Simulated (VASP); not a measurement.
# MnS in VASP: single point with r2SCAN

Aim: the single point of MnS with r2SCAN.

Everything below comes from runs of VASP 6.6.1. Logs are shortened: lines on timing, memory, paths and dates and some standing lists are left out, and cuts for length are marked.

## Step 1: The cell of the first run

The typed cell holds 4 atoms: a = 3.987 Å, b = 3.987 Å, c = 6.431 Å, α = 90.00°, β = 90.00°, γ = 120.00°.

## Step 2: Single point, r2SCAN

POSCAR

```
MnS
1.0
    3.9865930000      0.0000000000      0.0000000000
   -1.9932960000      3.4524930000      0.0000000000
    0.0000000000      0.0000000000      6.4308250000
Mn S
2 2
Direct
    0.3333000000      0.6667000000      0.0000000000
    0.6666000000      0.3333000000      0.5000000000
    0.3333000000      0.6667000000      0.3750000000
    0.6666000000      0.3333000000      0.8750000000
```

INCAR.step1

```
  ALGO = Normal
  EDIFF = 1E-4
  ENCUT = 520
  GGA = PE
  ISMEAR = -1
  LASPH = T
  LCHARG = F
  LREAL = F
  LWAVE = T
  NBANDS = 27
  NELM = 80
  PREC = Accurate
  SIGMA = 0.1
```

INCAR.step2

```
  ALGO = Normal
  EDIFF = 1E-6
  ENCUT = 520
  ISIF = 2
  ISMEAR = -1
  ISTART = 1
  LASPH = T
  LCHARG = T
  LELF = T
  LMIXTAU = T
  LREAL = F
  LVHAR = T
  LWAVE = F
  METAGGA = R2SCAN
  NBANDS = 27
  NELM = 80
  PREC = Accurate
  SIGMA = 0.1
```

KPOINTS

```
k-points
0
Gamma
  10 10 5
```

Potentials or basis: VASP PAW PBE potentials, release 64 (Mn_pv, S).

Started as:

```sh
$ cat potpaw_PBE.64/Mn_pv/POTCAR potpaw_PBE.64/S/POTCAR > POTCAR
$ cp INCAR.step1 INCAR
$ mpirun -np 1 vasp_std > vasp.out
$ cp INCAR.step2 INCAR
$ mpirun -np 1 vasp_std > vasp.out
```

OUTCAR:

```text
EDIFF = 1E-6
   ENCUT = 520
   ISIF = 2
   ISMEAR = -1
   ISTART = 1
   LASPH = T
   LREAL = F
   METAGGA = R2SCAN
   NELM = 80
   PREC = Accurate

 ion  position               nearest neighbor table
   1  0.333  0.667  0.000-   3 2.41   4 2.44   4 2.44   4 2.44
   2  0.667  0.333  0.500-   4 2.41   3 2.44   3 2.44   3 2.44
   3  0.333  0.667  0.375-   1 2.41   2 2.44   2 2.44   2 2.44
   4  0.667  0.333  0.875-   2 2.41   1 2.44   1 2.44   1 2.44

  LATTYP: Found a hexagonal cell.
 ALAT       =     3.9865930000
 C/A-ratio  =     1.6131130015

  Lattice vectors:

 A1 = (   3.9865930000,   0.0000000000,   0.0000000000)
 A2 = (  -1.9932960000,   3.4524930000,   0.0000000000)
 A3 = (   0.0000000000,   0.0000000000,   6.4308250000)

Analysis of symmetry for initial positions (statically):
=====================================================================
 Subroutine PRICEL returns:
 Original cell was already a primitive cell.

 Routine SETGRP: Setting up the symmetry group for a
 hexagonal supercell.

 Subroutine GETGRP returns: Found  4 space group operations
 (whereof  1 operations were pure point group operations)
 out of a pool of 24 trial point group operations.

The static configuration has the point symmetry C_1 .
 The point group associated with its full space group is C_2v.

Analysis of symmetry for dynamics (positions and initial velocities):
=====================================================================
 Subroutine PRICEL returns:
 Original cell was already a primitive cell.

 Routine SETGRP: Setting up the symmetry group for a
 hexagonal supercell.

 Subroutine GETGRP returns: Found  4 space group operations
 (whereof  1 operations were pure point group operations)
 out of a pool of 24 trial point group operations.

The dynamic configuration has the point symmetry C_1 .
 The point group associated with its full space group is C_2v.

 Subroutine INISYM returns: Found  4 space group operations
 (whereof  1 operations are pure point group operations),
 and found     1 'primitive' translations

----------------------------------------------------------------------------------------

                                     Primitive cell

  volume of cell :      88.5118

  direct lattice vectors                    reciprocal lattice vectors
     3.986593000  0.000000000  0.000000000     0.250840756  0.144822850  0.000000000
    -1.993296000  3.452493000  0.000000000     0.000000000  0.289645772  0.000000000
     0.000000000  0.000000000  6.430825000     0.000000000  0.000000000  0.155501044

  length of vectors
     3.986593000  3.986594644  6.430825000     0.289645891  0.289645772  0.155501044

  position of ions in fractional coordinates (direct lattice)
     0.333300000  0.666700000  0.000000000
     0.666600000  0.333300000  0.500000000
     0.333300000  0.666700000  0.375000000
     0.666600000  0.333300000  0.875000000

  ion indices of the primitive-cell ions
   primitive index   ion index
                 1           1
                 2           2
                 3           3
                 4           4

----------------------------------------------------------------------------------------

 KPOINTS: k-points

Automatic generation of k-mesh.
 Grid dimensions read from file:
 generate k-points for:   10   10    5

 Generating k-lattice:

  Cartesian coordinates                     Fractional coordinates (reciprocal lattice)
     0.025084076  0.014482285  0.000000000     0.100000000  0.000000000  0.000000000
     0.000000000  0.028964577  0.000000000     0.000000000  0.100000000  0.000000000
     0.000000000  0.000000000  0.031100209     0.000000000  0.000000000  0.200000000

  Length of vectors
     0.028964589  0.028964577  0.031100209

  Shift w.r.t. Gamma in fractional coordinates (k-lattice)
     0.000000000  0.000000000  0.000000000

 Subroutine IBZKPT returns following result:
 ===========================================

 Found     93 irreducible k-points:

 Following reciprocal coordinates:
            Coordinates               Weight
  0.000000  0.000000  0.000000      1.000000
  0.100000  0.000000  0.000000      4.000000
  0.000000  0.100000  0.000000      2.000000
  0.200000  0.000000  0.000000      4.000000
  0.000000  0.200000  0.000000      2.000000
  0.300000  0.000000  0.000000      4.000000
[... 16 lines left out ...]
  0.200000  0.200000  0.000000      4.000000
 -0.400000  0.200000  0.000000      2.000000
 [... further k-points ...]
   k-points           NKPTS =     93   k-points in BZ     NKDIM =     93   number of bands    NBANDS=     27
   number of dos      NEDOS =    301   number of ions     NIONS =      4
   total plane-waves  NPLWV =  43200
   dimension x,y,z NGX =    30 NGY =   30 NGZ =   48
   dimension x,y,z NGXF=    60 NGYF=   60 NGZF=   96
   ions per type =               2   2
   NGX,Y,Z   is equivalent  to a cutoff of  12.51, 12.51, 12.41 a.u.
   NGXF,Y,Z  is equivalent  to a cutoff of  25.02, 25.02, 24.82 a.u.
 SYSTEM =  unknown system
   PREC   = accura    normal or accurate (medium, high low for compatibility)
   ISTART =      1    job   : 0-new  1-cont  2-samecut
   ICHARG =      0    charge: 1-file 2-atom 10-const
   ISPIN  =      1    spin polarized calculation?
   LNONCOLLINEAR =      F non collinear calculations
   LSORBIT =      F    spin-orbit coupling
   LASPH  =      T    aspherical Exc in radial PAW
   ENCUT  =  520.0 eV  38.22 Ry    6.18 a.u.   7.41  7.41 11.96*2*pi/ulx,y,z
   NELM   =     80;   NELMIN=  2; NELMDL=  0     # of ELM steps
   EDIFF  = 0.1E-05   stopping-criterion for ELM
   LREAL  =      F    real-space projection
   EDIFFG = 0.1E-04   stopping-criterion for IOM
   NSW    =      0    number of steps for IOM
   IBRION =     -1    ionic relax: 0-MD 1-quasi-New 2-CG
   NFREE  =      0    steps in history (QN), initial steepest desc. (CG)
   ISIF   =      2    stress and relaxation
   ISYM   =      2    0-nonsym 1-usesym 2-fastsym
   POTIM  = 0.5000    time-step for ionic-motion
   TEBEG  =    0.0;   TEEND  =   0.0 temperature during run
   PSTRESS=    0.0 pullay stress
   NELECT =      38.0000    total number of electrons
   NUPDOWN=      -1.0000    fix difference up-down
   EMIN   =  10.00;   EMAX   =-10.00  energy-range for DOS
   EFERMI =   0.00;   METHOD = LEGACY
   ISMEAR =    -1;   SIGMA  =   0.10  broadening in eV -4-tet -1-fermi 0-gaus
   EFERMI_NEDOS =   21; number of points for ismear=-14 and -15
   IALGO  =     38    algorithm
   IMIX   =      4    mixing-type and parameters
     AMIX     =   0.40;   BMIX     =  1.00
     AMIX_MAG =   1.60;   BMIX_MAG =  1.00
  volume/ion in A,a.u.               =      22.13       149.33
  Fermi-wavevector in a.u.,A,eV,Ry     =   1.235006  2.333822 20.752131  1.525239
  Thomas-Fermi vector in A             =   2.369673
   LORBIT       =      0    0 simple, 1 ext, 2 COOP (PROOUT), +10 PAW based schemes
   METAGGA = R2SCAN    functional components
   LHFCALC =     F    Hartree Fock is set to
   AEXX    =    0.0000 exact exchange contribution
   IVDW    =     0    specifies the selected vdW correction
   LEPSILON=     F    determine dielectric tensor
   LRPA    =     F    only Hartree local field effects (RPA)
 non-spin polarized calculation
  energy-cutoff  :      520.00
  volume of cell :       88.51
 maximum number of plane-waves:      2406
 NGX is ok and might be reduce to    30

 number of electron      37.9999990 magnetization

 Free energy of the ion-electron system (eV)
  ---------------------------------------------------
  ext. energy  EPLUGINS =         0.00000000
  ---------------------------------------------------
  free energy    TOTEN  =       -43.60638458 eV

  energy without entropy =      -43.43138628  energy(sigma->0) =      -43.51888543

 E-fermi :   3.8221     XC(G=0):  -9.9176

 val. band max:        3.8181697367   @ k =   0.1000   0.0000   0.0000
 cond. band min:       3.8335452586   @ k =   0.0000   0.0000   0.0000
 fundamental gap:      0.0153755219
 Fermi energy:         3.8220644688

 k-point     1 :       0.0000    0.0000    0.0000
  band No.  band energies     occupation
      1     -45.7268      2.00000
      2     -45.7225      2.00000
      3     -45.7149      2.00000
      4     -45.7147      2.00000
      5     -45.7142      2.00000
      6     -45.7140      2.00000
[... 19 lines left out ...]
     26       7.9321      0.00000
     27      10.8916      0.00000

 k-point     2 :       0.1000    0.0000    0.0000
  band No.  band energies     occupation
      1     -45.7266      2.00000
      2     -45.7225      2.00000
      3     -45.7152      2.00000
      4     -45.7149      2.00000
      5     -45.7144      2.00000
      6     -45.7141      2.00000
[... 19 lines left out ...]
     26       8.2919      0.00000
     27      10.5218      0.00000

 k-point     3 :       0.0000    0.1000    0.0000
  band No.  band energies     occupation
      1     -45.7266      2.00000
      2     -45.7225      2.00000
      3     -45.7152      2.00000
      4     -45.7148      2.00000
      5     -45.7145      2.00000
      6     -45.7141      2.00000
[... 19 lines left out ...]
     26       8.2919      0.00000
     27      10.5221      0.00000

 k-point     4 :       0.2000    0.0000    0.0000
  band No.  band energies     occupation
      1     -45.7263      2.00000
      2     -45.7227      2.00000
      3     -45.7158      2.00000
      4     -45.7152      2.00000
      5     -45.7151      2.00000
      6     -45.7143      2.00000
[... 19 lines left out ...]
     26       8.9342      0.00000
     27      10.0040      0.00000
[... 516 lines left out ...]
      4     -45.7169      2.00000
      5     -45.7159      2.00000
      6     -45.7150      2.00000
[... 19 lines left out ...]
     26       9.0821      0.00000
     27       9.4140      0.00000

 k-point    23 :       0.2000    0.2000    0.0000
  band No.  band energies     occupation
      1     -45.7256      2.00000
      2     -45.7232      2.00000
      3     -45.7168      2.00000
      4     -45.7166      2.00000
      5     -45.7155      2.00000
      6     -45.7148      2.00000
[... 19 lines left out ...]
     26       9.5403      0.00000
     27      10.0861      0.00000

 k-point    24 :      -0.4000    0.2000    0.0000
  band No.  band energies     occupation
      1     -45.7256      2.00000
      2     -45.7232      2.00000
      3     -45.7167      2.00000
      4     -45.7164      2.00000
      5     -45.7157      2.00000
      6     -45.7149      2.00000
[... 19 lines left out ...]
     26       9.5398      0.00000
     27      10.0864      0.00000

 [... further k-points ...]

------------------------ aborting loop because EDIFF is reached ----------------------------------------

  FORCE on cell =-STRESS in cart. coord.  units (eV):
  Direction    XX          YY          ZZ          XY          YZ          ZX
  --------------------------------------------------------------------------------------
  -------------------------------------------------------------------------------------
  Total      -11.7220845    -11.7211002    -10.7851617     -0.0000017      0.0000000      0.0000000
  in kB     -212.1846848   -212.1668661   -195.2251867     -0.0000307      0.0000000      0.0000000
  external PRESSURE =    -206.5255792 kB  Pullay stress =       0.0000000 kB

 VOLUME and BASIS-vectors are now :
 -----------------------------------------------------------------------------
  energy-cutoff  :      520.00
  volume of cell :       88.51
      direct lattice vectors                 reciprocal lattice vectors
     3.986593000  0.000000000  0.000000000     0.250840756  0.144822850  0.000000000
    -1.993296000  3.452493000  0.000000000     0.000000000  0.289645772  0.000000000
     0.000000000  0.000000000  6.430825000     0.000000000  0.000000000  0.155501044

 POSITION                                       TOTAL-FORCE (eV/Angst)
 -----------------------------------------------------------------------------------
     -0.00020      2.30178      0.00000        -0.000000     -0.000712     -0.249572
      1.99310      1.15072      3.21541         0.000000      0.000712     -0.249572
     -0.00020      2.30178      2.41156        -0.000000     -0.000786      0.249572
      1.99310      1.15072      5.62697         0.000000      0.000786      0.249572
 -----------------------------------------------------------------------------------
    total drift:                                0.000012     -0.000000     -0.103588

  FREE ENERGIE OF THE ION-ELECTRON SYSTEM (eV)
  ---------------------------------------------------
  free  energy   TOTEN  =       -43.6063845833 eV

  energy  without entropy=      -43.4313862780  energy(sigma->0) =      -43.51888543
```

Run time: 19 min. Hardware: 1 thread of Intel Xeon Platinum 8259CL at 2.50GHz (Skylake/Cascade Lake), shared host; peak memory 0.33 GiB.

Results:

* Free energy: -43.6064 eV
* Pressure: -20.7 GPa
* Largest force: 0.250 eV/Å
* Band gap on the k mesh: zero (bands 19 and 20 overlap by 0.86 eV)

Forces in eV/Å, atoms in the order of the input:
```
Mn   0.000 -0.001 -0.250
Mn   0.000  0.001 -0.250
S    0.000 -0.001  0.250
S    0.000  0.001  0.250
```

Stress tensor (GPa, compression positive):
```
-21.22   0.00   0.00
  0.00 -21.22   0.00
  0.00   0.00 -19.52
```

Caveat: the cell stands under tension; the PAW data sets were made with another functional, which shifts forces and pressure a little; the run has no spin polarisation; semilocal functionals often make such compounds metallic where correlation or magnetic order opens a gap, which also shifts bond lengths. Spin polarisation is off, so any magnetic state and its effect on volume and gap are missing.
